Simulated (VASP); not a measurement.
**As: single point with PBE+D3(BJ)**

As, a slab with vacuum:

```xyz
4
Lattice="3.5716 0.0000 0.0000 -1.7858 3.0931 0.0000 0.0000 0.0000 20.2951" Properties=species:S:1:pos:R:3 pbc="T T T"
As    0.0000    2.0621    4.5000
As    1.7858    1.0310    5.8925
As    1.7858    3.0931    8.6889
As    0.0000    4.1242   10.0859
```

This cell differs from its parent crystal: layers slid over each other, then relaxed in part.

* Program: VASP 6.6.1
* Task: single point
* Functional: PBE
* Dispersion: D3(BJ)
* Potentials or basis: VASP PAW PBE potentials, release 64 (As)
* Cutoff: 520 eV
* k mesh: 9 × 9 × 1
* Occupations: gaussian, width 0.05 eV
* Spin: no spin polarisation
* Dipole correction: yes
* Further INCAR settings: ALGO = Normal; EDIFF = 1e-06; NBANDS = 18

```yaml
Largest_force: 0.092 eV/Å
Dispersion_energy_per_atom: -0.292 eV
```

Forces on the atoms (eV/Å):
```
As   0.000  0.000 -0.090
As   0.000  0.000  0.092
As   0.000  0.000 -0.091
As   0.000  0.000  0.088
```

Levels at points of the mesh, in eV from the Fermi level:
```csv
k point,band 8,band 9,band 10,band 11,band 12,band 13
"(0.00, 0.00, 0.00)",-0.82,-0.82,-0.44,1.05,1.98,2.47
```

Run time: 3.1 min on 1 thread of Intel Xeon 8259CL, on a shared host, peak memory 0.35 GiB.

Caveat: the cell differs from its parent crystal (layers slid over each other, then relaxed in part).
